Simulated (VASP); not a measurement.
# PbS in VASP: single point with PBE+D3(BJ)

Aim: the single point of PbS with PBE+D3(BJ).

Program: VASP 6.6.1. These are calculated values, not measurements. Logs are shortened: lines on timing, memory, paths and dates and some standing lists are left out, and cuts for length are marked.

## Step 1: The cell of the first run

The cell holds a slab with vacuum, 4 atoms: a = 4.194 Å, b = 4.194 Å, c = 22.137 Å, α = 90.00°, β = 90.00°, γ = 60.00°.

## Step 2: Single point, PBE+D3(BJ)

The input, INCAR:

```
SYSTEM = PbS
ALGO = Normal
DIPOL = 0.5 0.5 0.500
EDIFF = 1E-6
ENCUT = 400
GGA = PE
GGA_COMPAT = .FALSE.
IDIPOL = 3
ISIF = 2
ISMEAR = -1
IVDW = 12
LASPH = .TRUE.
LCHARG = .TRUE.
LDIPOL = .TRUE.
LELF = .TRUE.
LREAL = .FALSE.
LVACPOTAV = .TRUE.
LVHAR = .TRUE.
LWAVE = .FALSE.
NBANDS = 28
NELM = 120
NELMDL = -8
PREC = Accurate
SIGMA = 0.1
```

The input, KPOINTS:

```
k-points
0
G
  4 4 1
  0 0 0
```

The input, POSCAR:

```
PbS
1.0
    4.1942038726      0.0000000000      0.0000000000
    2.0971019363      3.6322871023      0.0000000000
    0.0000000000      0.0000000000     22.1368296825
Pb S
2 2
Direct
    0.0000000000      0.0000000000      0.3839754889
    0.3333333333      0.3333333333      0.5386748370
    0.6666666667      0.6666666667      0.4613251630
    1.0000000000      0.0000000000      0.6160245111
```

Potentials or basis: VASP PAW PBE potentials, release 64 (Pb_d, S).

Command:

```sh
> cat potpaw_PBE.64/Pb_d/POTCAR potpaw_PBE.64/S/POTCAR > POTCAR
> mpirun -np 1 vasp_std > vasp.out
```

OUTCAR:

```text
SYSTEM = PbS
   EDIFF = 1E-6
   ENCUT = 400
   GGA = PE
   ISIF = 2
   ISMEAR = -1
   IVDW = 12
   LASPH = .TRUE.
   LREAL = .FALSE.
   NELM = 120
   NELMDL = -8
   PREC = Accurate
 IVDW          = 12

 ion  position               nearest neighbor table
   1  0.000  0.000  0.384-   3 2.97   3 2.97   3 2.97
   2  0.333  0.333  0.539-   3 2.97   3 2.97   3 2.97   4 2.97   4 2.97   4 2.97
   3  0.667  0.667  0.461-   2 2.97   2 2.97   2 2.97   1 2.97   1 2.97   1 2.97
   4  0.000  0.000  0.616-   2 2.97   2 2.97   2 2.97

  LATTYP: Found a hexagonal cell.
 ALAT       =     4.1942038726
 C/A-ratio  =     5.2779574754

  Lattice vectors:

 A1 = (  -2.0971019363,  -3.6322871023,   0.0000000000)
 A2 = (   4.1942038726,   0.0000000000,   0.0000000000)
 A3 = (   0.0000000000,   0.0000000000,  22.1368296825)

Analysis of symmetry for initial positions (statically):
=====================================================================
 Subroutine PRICEL returns:
 Original cell was already a primitive cell.

 Routine SETGRP: Setting up the symmetry group for a
 hexagonal supercell.

 Subroutine GETGRP returns: Found  6 space group operations
 (whereof  6 operations were pure point group operations)
 out of a pool of 24 trial point group operations.

The static configuration has the point symmetry C_3v.

Analysis of symmetry for dynamics (positions and initial velocities):
=====================================================================
 Subroutine PRICEL returns:
 Original cell was already a primitive cell.

 Routine SETGRP: Setting up the symmetry group for a
 hexagonal supercell.

 Subroutine GETGRP returns: Found  6 space group operations
 (whereof  6 operations were pure point group operations)
 out of a pool of 24 trial point group operations.

The dynamic configuration has the point symmetry C_3v.

 Subroutine INISYM returns: Found  6 space group operations
 (whereof  6 operations are pure point group operations),
 and found     1 'primitive' translations

----------------------------------------------------------------------------------------

                                     Primitive cell

  volume of cell :     337.2447

  direct lattice vectors                    reciprocal lattice vectors
     4.194203873  0.000000000  0.000000000     0.238424271 -0.137654317  0.000000000
     2.097101936  3.632287102  0.000000000     0.000000000  0.275308634  0.000000000
     0.000000000  0.000000000 22.136829683     0.000000000  0.000000000  0.045173587

  length of vectors
[... 69 lines left out ...]
   IBRION =     -1    ionic relax: 0-MD 1-quasi-New 2-CG
   NFREE  =      0    steps in history (QN), initial steepest desc. (CG)
   ISIF   =      2    stress and relaxation
   ISYM   =      2    0-nonsym 1-usesym 2-fastsym
   POTIM  = 0.5000    time-step for ionic-motion
   TEBEG  =    0.0;   TEEND  =   0.0 temperature during run
   PSTRESS=    0.0 pullay stress
   NELECT =      40.0000    total number of electrons
   NUPDOWN=      -1.0000    fix difference up-down
   EMIN   =  10.00;   EMAX   =-10.00  energy-range for DOS
   EFERMI =   0.00;   METHOD = LEGACY
   ISMEAR =    -1;   SIGMA  =   0.10  broadening in eV -4-tet -1-fermi 0-gaus
   EFERMI_NEDOS =   21; number of points for ismear=-14 and -15
   IALGO  =     38    algorithm
   IMIX   =      4    mixing-type and parameters
     AMIX     =   0.40;   BMIX     =  1.00
     AMIX_MAG =   1.60;   BMIX_MAG =  1.00
  volume/ion in A,a.u.               =      84.31       568.96
  Fermi-wavevector in a.u.,A,eV,Ry     =   0.804353  1.520006  8.802739  0.646983
  Thomas-Fermi vector in A             =   1.912393
   LORBIT       =      0    0 simple, 1 ext, 2 COOP (PROOUT), +10 PAW based schemes
   GGA     = PE    functional components
   LHFCALC =     F    Hartree Fock is set to
   AEXX    =    0.0000 exact exchange contribution
   IVDW    =    12    specifies the selected vdW correction
   LEPSILON=     F    determine dielectric tensor
   LRPA    =     F    only Hartree local field effects (RPA)
 non-spin polarized calculation
  energy-cutoff  :      400.00
  volume of cell :      337.24
 maximum number of plane-waves:      6166
 NGX is ok and might be reduce to    28

 number of electron      39.9999991 magnetization

 dipolmoment           0.000000      0.000000      0.304553 electrons x Angstroem

 Free energy of the ion-electron system (eV)
  ---------------------------------------------------
  ext. energy  EPLUGINS =         0.00000000
  ---------------------------------------------------
  free energy    TOTEN  =       -15.64864956 eV

  energy without entropy =      -15.59379653  energy(sigma->0) =      -15.62122304

 E-fermi :  -1.7009     XC(G=0):  -3.7835

 val. band max:       -1.8656908522   @ k =   0.0000   0.0000   0.0000
 cond. band min:      -1.5504743984   @ k =   0.5000   0.0000   0.0000
 fundamental gap:      0.3152164538
 Fermi energy:        -1.7008611839

 k-point     1 :       0.0000    0.0000    0.0000
  band No.  band energies     occupation
      1     -19.2394      2.00000
      2     -19.2394      2.00000
      3     -19.2250      2.00000
      4     -19.2040      2.00000
      5     -19.2040      2.00000
      6     -17.9282      2.00000
[... 113 lines left out ...]
     27       3.1026      0.00000
     28       4.2862      0.00000

------------------------ aborting loop because EDIFF is reached ----------------------------------------

 Edisp (eV)   -0.94789

 E8    (eV) :    -0.4472

  FORCE on cell =-STRESS in cart. coord.  units (eV):
  Direction    XX          YY          ZZ          XY          YZ          ZX
  --------------------------------------------------------------------------------------
  -------------------------------------------------------------------------------------
  Total      -4.00841    -4.00841    -3.45230    -0.00000    -0.00000    -0.00000
  in kB     -19.04309   -19.04309   -16.40113    -0.00000    -0.00000    -0.00000
  external pressure =      -18.16 kB  Pullay stress =        0.00 kB

 VOLUME and BASIS-vectors are now :
 -----------------------------------------------------------------------------
  energy-cutoff  :      400.00
  volume of cell :      337.24
      direct lattice vectors                 reciprocal lattice vectors
     4.194203873  0.000000000  0.000000000     0.238424271 -0.137654317  0.000000000
     2.097101936  3.632287102  0.000000000     0.000000000  0.275308634  0.000000000
     0.000000000  0.000000000 22.136829683     0.000000000  0.000000000  0.045173587

 POSITION                                       TOTAL-FORCE (eV/Angst)
 -----------------------------------------------------------------------------------
      0.00000      0.00000      8.50000        -0.000000     -0.000000      0.992103
      2.09710      1.21076     11.92455         0.000000      0.000000      2.467424
      4.19420      2.42152     10.21228        -0.000000     -0.000000     -1.720723
      0.00000      0.00000     13.63683        -0.000000     -0.000000     -1.738804
 -----------------------------------------------------------------------------------
    total drift:                                0.000001      0.000000      0.000237

  FREE ENERGIE OF THE ION-ELECTRON SYSTEM (eV)
  ---------------------------------------------------
  free  energy   TOTEN  =       -16.5965353338 eV

  energy  without entropy=      -16.5416823053  energy(sigma->0) =      -16.56910882

 vacuum level on the upper side and lower side of the slab         5.065         1.445
```

It took 1.7 min on 1 thread of Intel Xeon (Emerald Rapids), shared host; peak memory 0.31 GiB.

Results:

- Free energy: -16.5965 eV
- Largest force: 2.467 eV/Å
- Band gap on the k mesh: 0.32 eV (least direct gap 0.63 eV)
- Dispersion energy per atom: -0.237 eV

Forces in eV/Å, atoms in the order of the input:
```
Pb   0.000  0.000  0.992
Pb   0.000  0.000  2.467
S    0.000  0.000 -1.721
S    0.000  0.000 -1.739
```

Levels at points of the mesh, in eV from the valence-band top:
```
           k point  band 18  band 19  band 20  band 21  band 22  band 23
(0.00, 0.00, 0.00)    -0.23     0.00     0.00     0.63     2.60     2.60
(0.50, 0.00, 0.00)    -1.38    -0.53    -0.51     0.32     1.94     2.33
```

Caveat: the k points lie up to 0.43 Å⁻¹ apart; spin-orbit coupling is left out, which moves the levels of the heavy elements.
